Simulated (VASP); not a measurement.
## InAs: single point with r2SCAN

The system is InAs.

```
In As
1.0
     0.00000    2.87995    2.87995
     2.87995    0.00000    2.87995
     2.87995    2.87995    0.00000
In As
1 1
Direct
  0.50000 0.50000 0.50000
  0.00000 0.00000 0.00000
```

```yaml
Program: VASP 6.6.1
Task: single point
Functional: r2SCAN
Potentials_or_basis: VASP PAW PBE potentials, release 64 (In_d, As)
Cutoff: 520 eV
k_mesh: 14 × 14 × 14
Occupations: gaussian, width 0.05 eV
Spin: no spin polarisation
```

```
Pressure               : -2.5 GPa
Band gap on the k mesh : zero (bands 9 and 10 overlap by 2.66 eV)
```

Levels at points of the mesh, in eV from the Fermi level:
| k point | band 7 | band 8 | band 9 | band 10 | band 11 | band 12 |
| --- | --- | --- | --- | --- | --- | --- |
| (0.00, 0.00, 0.00) | -0.20 | -0.20 | -0.20 | -0.20 | 7.68 | 7.68 |
| (0.50, 0.00, 0.00) | -6.60 | 0.20 | 0.20 | 2.63 | 3.61 | 3.61 |
| (0.50, 0.50, 0.00) | -4.77 | -2.75 | -2.27 | -2.27 | 4.34 | 9.88 |

Run time: 2.6 min on 1 thread of Intel(R) Xeon(R) 6975P-C (Granite Rapids) (shared host), peak memory 0.22 GiB.

Caveat: the PAW data sets were made with another functional, which shifts forces and pressure a little; spin-orbit coupling is left out, which moves the levels of the heavy elements.
